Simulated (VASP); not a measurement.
# BP in VASP: single point with PBEsol+D4

Aim: the single point of BP with PBEsol+D4.

All numbers are computed with VASP 6.6.1; they aren't measurements. Logs are shortened: lines on timing, memory, paths and dates and some standing lists are left out, and cuts for length are marked.

## Step 1: The cell of the first run

The cell holds a slab with vacuum, 2 atoms: a = 3.190 Å, b = 3.190 Å, c = 21.400 Å, α = 90.00°, β = 90.00°, γ = 120.00°.

## Step 2: Single point, PBEsol+D4

INCAR reads:

```
SYSTEM = BP
PREC = Accurate ; ENCUT = 420
EDIFF = 1E-6 ; ISMEAR = 0
SIGMA = 0.04 ; LREAL = .False.
LASPH = .True. ; NELM = 120
ALGO = Normal ; ISIF = 2
LWAVE = .False. ; LCHARG = .False.
LDIPOL = .True. ; IDIPOL = 3
DIPOL = 0.5 0.5 0.650 ; GGA = PS
IVDW = 13 ; NBANDS = 11
GGA_COMPAT = .False. ; NELMDL = -8
```

KPOINTS reads:

```
Automatic mesh
0
Gamma
  12 12 1
  0 0 0
```

POSCAR reads:

```
BP
1.0
    3.1904863432      0.0000000000      0.0000000000
   -1.5952431716      2.7630422236      0.0000000000
    0.0000000000      0.0000000000     21.4000000000
B P
1 1
Direct
    0.3333333333      0.6666666667      0.6502911617
    0.0000000000      0.0000000000      0.6491252832
```

Potentials or basis: VASP PAW PBE potentials, release 64 (B, P).

Run with:

```bash
> cat potpaw_PBE.64/B/POTCAR potpaw_PBE.64/P/POTCAR > POTCAR
> mpirun -np 1 vasp_std > vasp.out
```

OUTCAR:

```text
SYSTEM = BP
   PREC = Accurate
   ENCUT = 420
   EDIFF = 1E-6
   ISMEAR = 0
   LREAL = .False.
   LASPH = .True.
   NELM = 120
   ISIF = 2
   GGA = PS
   IVDW = 13
   NELMDL = -8

 ion  position               nearest neighbor table
   1  0.333  0.667  0.650-   2 1.84   2 1.84   2 1.84
   2  0.000  0.000  0.649-   1 1.84   1 1.84   1 1.84

  LATTYP: Found a hexagonal cell.
 ALAT       =     3.1904863432
 C/A-ratio  =     6.7074413422

  Lattice vectors:

 A1 = (   3.1904863432,   0.0000000000,   0.0000000000)
 A2 = (  -1.5952431716,   2.7630422236,   0.0000000000)
 A3 = (   0.0000000000,   0.0000000000,  21.4000000000)

Analysis of symmetry for initial positions (statically):
=====================================================================
 Subroutine PRICEL returns:
 Original cell was already a primitive cell.

 Routine SETGRP: Setting up the symmetry group for a
 hexagonal supercell.

 Subroutine GETGRP returns: Found  6 space group operations
 (whereof  6 operations were pure point group operations)
 out of a pool of 24 trial point group operations.

The static configuration has the point symmetry C_3v.

Analysis of symmetry for dynamics (positions and initial velocities):
=====================================================================
 Subroutine PRICEL returns:
 Original cell was already a primitive cell.

 Routine SETGRP: Setting up the symmetry group for a
 hexagonal supercell.

 Subroutine GETGRP returns: Found  6 space group operations
 (whereof  6 operations were pure point group operations)
 out of a pool of 24 trial point group operations.

The dynamic configuration has the point symmetry C_3v.

 Subroutine INISYM returns: Found  6 space group operations
 (whereof  6 operations are pure point group operations),
 and found     1 'primitive' translations

----------------------------------------------------------------------------------------

                                     Primitive cell

  volume of cell :     188.6506

  direct lattice vectors                    reciprocal lattice vectors
     3.190486343  0.000000000  0.000000000     0.313431838  0.180959956  0.000000000
    -1.595243172  2.763042224  0.000000000     0.000000000  0.361919913  0.000000000
     0.000000000  0.000000000 21.400000000     0.000000000  0.000000000  0.046728972

  length of vectors
     3.190486343  3.190486343 21.400000000     0.361919913  0.361919913  0.046728972

[... 89 lines left out ...]
   ISMEAR =     0;   SIGMA  =   0.04  broadening in eV -4-tet -1-fermi 0-gaus
   EFERMI_NEDOS =   21; number of points for ismear=-14 and -15
   IALGO  =     38    algorithm
   IMIX   =      4    mixing-type and parameters
     AMIX     =   0.40;   BMIX     =  1.00
     AMIX_MAG =   1.60;   BMIX_MAG =  1.00
  volume/ion in A,a.u.               =      94.33       636.54
  Fermi-wavevector in a.u.,A,eV,Ry     =   0.570890  1.078825  4.434341  0.325915
  Thomas-Fermi vector in A             =   1.611128
   LORBIT       =      0    0 simple, 1 ext, 2 COOP (PROOUT), +10 PAW based schemes
   GGA     = PS    functional components
   LHFCALC =     F    Hartree Fock is set to
   AEXX    =    0.0000 exact exchange contribution
   IVDW    =    13    specifies the selected vdW correction
   LEPSILON=     F    determine dielectric tensor
   LRPA    =     F    only Hartree local field effects (RPA)
 non-spin polarized calculation
 Gauss-broadening in eV      SIGMA  =   0.04
  energy-cutoff  :      420.00
  volume of cell :      188.65
 maximum number of plane-waves:      3731
 NGX is ok and might be reduce to    24
   NGX = 11   NGY = 11   NGZ = 71

 dipolmoment           0.000000      0.000000     -0.000000 electrons x Angstroem

 number of electron       8.0000001 magnetization

 dipolmoment           0.000000      0.000000      0.000670 electrons x Angstroem

 Free energy of the ion-electron system (eV)
  ---------------------------------------------------
  ext. energy  EPLUGINS =         0.00000000
  ---------------------------------------------------
  free energy    TOTEN  =       -12.70928296 eV

  energy without entropy =      -12.70928296  energy(sigma->0) =      -12.70928296

 E-fermi :  -3.4312     XC(G=0):  -2.0221

 val. band max:       -3.6331227809   @ k =   0.3333   0.3333   0.0000
 cond. band min:      -2.7716370544   @ k =   0.3333   0.3333   0.0000
 fundamental gap:      0.8614857265
 Fermi energy:        -3.4311968377

 k-point     1 :       0.0000    0.0000    0.0000
  band No.  band energies     occupation
      1     -17.4085      2.00000
      2      -7.8892      2.00000
      3      -5.2368      2.00000
      4      -5.2368      2.00000
      5       0.1772      0.00000
      6       1.0662      0.00000
      7       1.0662      0.00000
      8       1.3558      0.00000
      9       1.5644      0.00000
     10       2.2300      0.00000
     11       2.4557      0.00000
[... 239 lines left out ...]
 k-point    19 :       0.3333    0.3333    0.0000
  band No.  band energies     occupation
      1     -13.8915      2.00000
      2     -11.5405      2.00000
      3     -10.0146      2.00000
      4      -3.6331      2.00000
      5      -2.7716      0.00000
      6       2.6623      0.00000
      7       3.7758      0.00000
      8       4.8602      0.00000
      9       6.1174      0.00000
     10       7.1675      0.00000
     11       7.2764      0.00000

------------------------ aborting loop because EDIFF is reached ----------------------------------------

 vacuum level on the upper side and lower side of the slab       (xc-potential included)        -0.081        -0.091

  DFT-D4 for vdW energy calculation

  Edisp (eV):   -0.13991

  FORCE on cell =-STRESS in cart. coord.  units (eV):
  Direction    XX          YY          ZZ          XY          YZ          ZX
  --------------------------------------------------------------------------------------
  -------------------------------------------------------------------------------------
  Total       0.18572     0.18572    -0.00624     0.00000     0.00000     0.00000
  in kB       1.57731     1.57731    -0.05300     0.00000     0.00000     0.00000
  external pressure =        1.03 kB  Pullay stress =        0.00 kB

 VOLUME and BASIS-vectors are now :
 -----------------------------------------------------------------------------
  energy-cutoff  :      420.00
  volume of cell :      188.65
      direct lattice vectors                 reciprocal lattice vectors
     3.190486343  0.000000000  0.000000000     0.313431838  0.180959956  0.000000000
    -1.595243172  2.763042224  0.000000000     0.000000000  0.361919913  0.000000000
     0.000000000  0.000000000 21.400000000     0.000000000  0.000000000  0.046728972

 POSITION                                       TOTAL-FORCE (eV/Angst)
 -----------------------------------------------------------------------------------
     -0.00000      1.84203     13.91623        -0.000000     -0.000000     -0.065478
      0.00000      0.00000     13.89128         0.000000      0.000000      0.065478
 -----------------------------------------------------------------------------------
    total drift:                                0.000000     -0.000000      0.000083

  FREE ENERGIE OF THE ION-ELECTRON SYSTEM (eV)
  ---------------------------------------------------
  free  energy   TOTEN  =       -12.8491968105 eV

  energy  without entropy=      -12.8491968105  energy(sigma->0) =      -12.84919681

 vacuum level on the upper side and lower side of the slab         1.395         1.382
```

stdout:

```text
POSCAR found type information on POSCAR B P
 POSCAR found :  2 types and       2 ions
 scaLAPACK will be used
 -----------------------------------------------------------------------------
|                                                                             |
|                                                                             |
|     You enforced a specific xc type in the INCAR file but a different       |
|     I HOPE YOU KNOW WHAT YOU ARE DOING!                                     |
|                                                                             |
 -----------------------------------------------------------------------------

 LDA part: xc-table for (Slater+PW92), standard interpolation
 POSCAR, INCAR and KPOINTS ok, starting setup
 FFT: planning ... GRIDC
 FFT: planning ... GRID_SOFT
 FFT: planning ... GRID
 WAVECAR not read
 entering main loop
```

It took 42 s on 1 thread of Intel Xeon 8481C, shared host; peak memory 0.27 GiB.

What came out:

| Property | Result |
| --- | --- |
| Free energy | -12.8492 eV |
| Largest force | 0.065 eV/Å |
| Band gap on the k mesh | 0.86 eV |
| Dispersion energy per atom | -0.070 eV |

Forces in eV/Å, atoms in the order of the input:
```
B    0.000  0.000 -0.065
P    0.000  0.000  0.065
```

Levels at points of the mesh, in eV from the valence-band top:
```csv
k point,band 1,band 2,band 3,band 4,band 5,band 6,band 7,band 8,band 9
"(0.00, 0.00, 0.00)",-13.78,-4.26,-1.60,-1.60,3.81,4.70,4.70,4.99,5.20
"(0.50, 0.00, 0.00)",-10.92,-8.38,-3.64,-1.09,1.43,2.87,7.92,8.89,9.47
```

Caveat: the PAW data sets were made with another functional, which shifts forces and pressure a little.
